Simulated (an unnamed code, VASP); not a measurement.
# AlGaN2: VASP beside the unnamed code

```
Al Ga N
1.0
     3.09376    0.00000    0.00000
     0.00000    3.09376    0.00000
     0.00000    0.00000    4.55655
Al Ga N
1 1 2
Cartesian
  1.5469 1.5469 2.2783
  0.0000 0.0000 0.0000
  1.5469 0.0000 3.3639
  0.0000 1.5469 1.1926
```

Change from the starting cell: strain -0.015 along x and y, +0.030 along z, atoms carried along.

Alike in both runs: task single point; functional r2SCAN; k mesh 8 × 8 × 6; occupations gaussian, width 0.05 eV; no spin polarisation.

|  | VASP | unnamed code |
| --- | --- | --- |
| version | VASP 6.6.1 | unnamed code |
| potentials or method | VASP PAW PBE potentials, release 64 (Al, Ga_d, N_h) | scalar-relativistic, plane waves, PAW |
| plane-wave cutoff (eV) | 1460 | 500 |
| valence electrons in the cell | 26 | 26 |

VASP gave:

```
gap on the k mesh at the Fermi level (eV)                     : 3.29
least direct gap on the mesh (eV)                             : 3.29
pressure (GPa)                                                : -0.1
traceless stress, the component that is largest in VASP (GPa) : -4.55
rms of the force components (eV/Å)                            : 0.032
```

Q: Which values does the unnamed code return?

A: gap on the k mesh at the Fermi level (eV): 3.28; least direct gap on the mesh (eV): 3.28; pressure (GPa): -0.3; traceless stress, the component that is largest in VASP (GPa): -4.61; rms of the force components (eV/Å): 0.070.

VASP's potentials were made for PBE, not for r2SCAN. Atom by atom the forces differ by 0.038 eV/Å (rms over components).

Run times:

- unnamed code: 11 s of wall time on 1 thread of an Intel Xeon Platinum 8259CL (Skylake/Cascade Lake), started by `dft run input.yaml --threads 1 --pin off --max-ram 2560MiB --backend cpu --events-out ev --progress --plain --runs-dir out`.

Each time is that of a single run on a host shared with other jobs, which can slow it. A run may also have computed things that aren't shown. The unnamed code was a development build. These times show the scale of the cost.
